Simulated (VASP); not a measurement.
Wanted: the native input for a VASP 6.6.1 run.

```yaml
Task: single point
Functional: PBEsol
Dispersion: D4
Potentials_or_basis: VASP PAW PBE potentials, release 64 (Te, Mo_sv)
Cutoff: 400 eV
k_mesh: 12 × 12 × 1
Occupations: gaussian, width 0.04 eV
Spin: no spin polarisation
Dipole_correction: yes
Further_INCAR_settings: ALGO = Normal; EDIFF = 1e-06; NBANDS = 20; NELMDL = -8
```

The structure of Te2Mo lies in POSCAR:

```
Te2Mo
1.0
    3.4639827934      0.0000000000      0.0000000000
   -1.7319913967      2.9998970974      0.0000000000
    0.0000000000      0.0000000000     25.4600000000
Te Mo
2 1
Direct
    0.6666666667      0.3333333333      0.2794744666
    0.6666666667      0.3333333333      0.4216212943
    0.3333333333      0.6666666667      0.3505271648
```

The input as run:

INCAR

```
PREC = Accurate
ENCUT = 400
EDIFF = 1E-6
ISMEAR = 0
SIGMA = 0.04
LREAL = False
LASPH = True
NELM = 120
ALGO = Normal
ISIF = 2
LWAVE = False
LCHARG = False
LDIPOL = True
IDIPOL = 3
DIPOL = 0.5 0.5 0.351
GGA = PS
IVDW = 13
NBANDS = 20
GGA_COMPAT = False
NELMDL = -8
```

KPOINTS

```
Automatic mesh
0
Gamma
  12 12 1
```

Potentials or basis: VASP PAW PBE potentials, release 64 (Te, Mo_sv).

The run is started by

```bash
$ cat potpaw_PBE.64/Te/POTCAR potpaw_PBE.64/Mo_sv/POTCAR > POTCAR
$ mpirun -np 1 vasp_std > vasp.out
```

Results of the run:

```json
{
  "Largest force": "0.038 eV/Å",
  "Band gap on the k mesh": "1.27 eV",
  "Dispersion energy per atom": "-0.229 eV"
}
```

Caveat: the PAW data sets were made with another functional, which shifts forces and pressure a little; spin-orbit coupling is left out, which moves the levels of the heavy elements.

Run time: 2.3 min on 1 thread of Intel(R) Xeon(R) Processor (Emerald Rapids), on a shared host, peak memory 0.32 GiB.
